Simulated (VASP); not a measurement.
# K in VASP: single point with LDA

Aim: the single point of K with LDA.

All numbers are computed with VASP 6.6.1; they aren't measurements. Logs are shortened: lines on timing, memory, paths and dates and some standing lists are left out, and cuts for length are marked.

## Step 1: The cell of the first run

The cell holds a sublattice, 1 atom: a = 3.926 Å, b = 3.926 Å, c = 7.462 Å, α = 105.25°, β = 105.25°, γ = 90.00°.

## Step 2: Single point, LDA

Input file INCAR:

```
PREC = Accurate
ENCUT = 400
EDIFF = 1E-6
ISMEAR = 0
SIGMA = 0.1
LREAL = F
LASPH = T
NELM = 120
ALGO = Normal
ISIF = 2
LWAVE = F
LCHARG = F
GGA = CA
NBANDS = 10
GGA_COMPAT = F
```

Input file KPOINTS:

```
Automatic mesh
0
Gamma
  8 8 8
```

Input file POSCAR:

```
K
1.0
    0.0000000000     -3.9257134200      0.0000000000
    3.9257134200      0.0000000000      0.0000000000
   -1.9628567100      1.9628567100      6.9267024600
K
1
Direct
    0.0000000000      0.0000000000      0.0000000000
```

Potentials or basis: VASP PAW LDA potentials, release 64 (K_sv).

The run is started by

```
$ cat potpaw_LDA.64/K_sv/POTCAR > POTCAR
$ mpirun -np 1 vasp_std > vasp.out
```

OUTCAR:

```text
PREC = Accurate
   ENCUT = 400
   EDIFF = 1E-6
   ISMEAR = 0
   LREAL = F
   LASPH = T
   NELM = 120
   ISIF = 2
   GGA = CA

 ion  position               nearest neighbor table
   1  0.000  0.000  0.000-

  LATTYP: Found a body centered tetragonal cell.
 ALAT       =     3.9257134200
 C/A-ratio  =     3.5288884944

  Lattice vectors:

 A1 = (  -1.9628567100,  -1.9628567100,  -6.9267024600)
 A2 = (   1.9628567100,   1.9628567100,  -6.9267024600)
 A3 = (   1.9628567100,  -1.9628567100,   6.9267024600)

Analysis of symmetry for initial positions (statically):
=====================================================================
 Subroutine PRICEL returns:
 Original cell was already a primitive cell.

 Routine SETGRP: Setting up the symmetry group for a
 body centered tetragonal supercell.

 Subroutine GETGRP returns: Found 16 space group operations
 (whereof 16 operations were pure point group operations)
 out of a pool of 16 trial point group operations.

The static configuration has the point symmetry D_4h.

Analysis of symmetry for dynamics (positions and initial velocities):
=====================================================================
 Subroutine PRICEL returns:
 Original cell was already a primitive cell.

 Routine SETGRP: Setting up the symmetry group for a
 body centered tetragonal supercell.

 Subroutine GETGRP returns: Found 16 space group operations
 (whereof 16 operations were pure point group operations)
 out of a pool of 16 trial point group operations.

The dynamic configuration has the point symmetry D_4h.

 Subroutine INISYM returns: Found 16 space group operations
 (whereof 16 operations are pure point group operations),
 and found     1 'primitive' translations

----------------------------------------------------------------------------------------

                                     Primitive cell

  volume of cell :     106.7490

  direct lattice vectors                    reciprocal lattice vectors
     0.000000000 -3.925713420  0.000000000     0.000000000 -0.254730769  0.072184420
     3.925713420  0.000000000  0.000000000     0.254730769  0.000000000  0.072184420
    -1.962856710  1.962856710  6.926702460     0.000000000  0.000000000  0.144368840

  length of vectors
     3.925713420  3.925713420  7.462226203     0.264760940  0.264760940  0.144368840

  position of ions in fractional coordinates (direct lattice)
     0.000000000  0.000000000  0.000000000
[... 81 lines left out ...]
   NFREE  =      0    steps in history (QN), initial steepest desc. (CG)
   ISIF   =      2    stress and relaxation
   ISYM   =      2    0-nonsym 1-usesym 2-fastsym
   POTIM  = 0.5000    time-step for ionic-motion
   TEBEG  =    0.0;   TEEND  =   0.0 temperature during run
   PSTRESS=    0.0 pullay stress
   NELECT =       9.0000    total number of electrons
   NUPDOWN=      -1.0000    fix difference up-down
   EMIN   =  10.00;   EMAX   =-10.00  energy-range for DOS
   EFERMI =   0.00;   METHOD = LEGACY
   ISMEAR =     0;   SIGMA  =   0.10  broadening in eV -4-tet -1-fermi 0-gaus
   EFERMI_NEDOS =   21; number of points for ismear=-14 and -15
   IALGO  =     38    algorithm
   IMIX   =      4    mixing-type and parameters
     AMIX     =   0.40;   BMIX     =  1.00
     AMIX_MAG =   1.60;   BMIX_MAG =  1.00
  volume/ion in A,a.u.               =     106.75       720.38
  Fermi-wavevector in a.u.,A,eV,Ry     =   0.717851  1.356542  7.011223  0.515310
  Thomas-Fermi vector in A             =   1.806638
   LORBIT       =      0    0 simple, 1 ext, 2 COOP (PROOUT), +10 PAW based schemes
   GGA     = CA    functional components
   LHFCALC =     F    Hartree Fock is set to
   AEXX    =    0.0000 exact exchange contribution
   IVDW    =     0    specifies the selected vdW correction
   LEPSILON=     F    determine dielectric tensor
   LRPA    =     F    only Hartree local field effects (RPA)
 non-spin polarized calculation
 Gauss-broadening in eV      SIGMA  =   0.10
  energy-cutoff  :      400.00
  volume of cell :      106.75
 maximum number of plane-waves:      1962
 NGX is ok and might be reduce to    28

 number of electron       9.0000001 magnetization

 Free energy of the ion-electron system (eV)
  ---------------------------------------------------
  ext. energy  EPLUGINS =         0.00000000
  ---------------------------------------------------
  free energy    TOTEN  =        -0.85191912 eV

  energy without entropy =       -0.84728429  energy(sigma->0) =       -0.84960171

 E-fermi :  -0.8770     XC(G=0):  -4.7335

 val. band max:       -0.8920412759   @ k =   0.0000   0.0000   0.5000
 cond. band min:      -0.8693437288   @ k =   0.3750   0.1250  -0.0000
 fundamental gap:      0.0226975470
 Fermi energy:        -0.8769783036

 k-point     1 :       0.0000    0.0000    0.0000
  band No.  band energies     occupation
      1     -33.0196      2.00000
      2     -16.7454      2.00000
      3     -16.6357      2.00000
      4     -16.6357      2.00000
      5      -2.6876      2.00000
      6       0.6202      0.00000
      7       0.7281      0.00000
      8       2.0303      0.00000
      9       4.6407      0.00000
     10       4.6422      0.00000
[... 287 lines left out ...]
 k-point    24 :       0.2500    0.0000    0.1250
  band No.  band energies     occupation
      1     -33.0124      2.00000
      2     -16.7406      2.00000
      3     -16.7337      2.00000
      4     -16.6266      2.00000
      5      -1.8430      2.00000
      6       0.0947      0.00000
      7       1.8708      0.00000
      8       2.1657      0.00000
      9       3.3935      0.00000
     10       4.6355      0.00000

 [... further k-points ...]

------------------------ aborting loop because EDIFF is reached ----------------------------------------

  FORCE on cell =-STRESS in cart. coord.  units (eV):
  Direction    XX          YY          ZZ          XY          YZ          ZX
  --------------------------------------------------------------------------------------
  -------------------------------------------------------------------------------------
  Total        0.3362550      0.3362550     -0.2460566      0.0000000     -0.0000000     -0.0000000
  in kB        5.0467937      5.0467937     -3.6930216      0.0000000     -0.0000000     -0.0000000
  external PRESSURE =       2.1335219 kB  Pullay stress =       0.0000000 kB

 VOLUME and BASIS-vectors are now :
 -----------------------------------------------------------------------------
  energy-cutoff  :      400.00
  volume of cell :      106.75
      direct lattice vectors                 reciprocal lattice vectors
     0.000000000 -3.925713420  0.000000000     0.000000000 -0.254730769  0.072184420
     3.925713420  0.000000000  0.000000000     0.254730769  0.000000000  0.072184420
    -1.962856710  1.962856710  6.926702460     0.000000000  0.000000000  0.144368840

 POSITION                                       TOTAL-FORCE (eV/Angst)
 -----------------------------------------------------------------------------------
      0.00000      0.00000      0.00000         0.000000      0.000000      0.000000
 -----------------------------------------------------------------------------------
    total drift:                               -0.000000      0.000000      0.000000

  FREE ENERGIE OF THE ION-ELECTRON SYSTEM (eV)
  ---------------------------------------------------
  free  energy   TOTEN  =        -0.8519191171 eV

  energy  without entropy=       -0.8472842933  energy(sigma->0) =       -0.84960171
```

Run time: 32 s. Hardware: 1 thread of Intel Xeon (Emerald Rapids), shared host; peak memory 0.18 GiB.

What came out:

* Free energy: -0.8519 eV
* Pressure: 0.2 GPa
* Band gap on the k mesh: zero (an odd number of electrons rules out a gap without spin polarisation)

Levels at points of the mesh, in eV from the Fermi level:
```
           k point  band 1  band 2  band 3  band 4  band 5  band 6  band 7  band 8  band 9  band 10
(0.00, 0.00, 0.00)  -32.14  -15.87  -15.76  -15.76   -1.81    1.50    1.61    2.91    5.52     5.52
(0.50, 0.00, 0.00)  -32.13  -15.97  -15.84  -15.74    0.82    0.93    1.86    2.98    3.62     4.92
(0.50, 0.50, 0.00)  -32.11  -15.94  -15.94  -15.82    1.27    3.01    3.31    3.37    3.68     3.75
(0.00, 0.00, 0.50)  -32.14  -15.87  -15.76  -15.76   -1.51   -0.02    2.90    3.26    5.59     5.60
```

The gap in the log of VASP goes by the Fermi energy; the results here count the filled bands.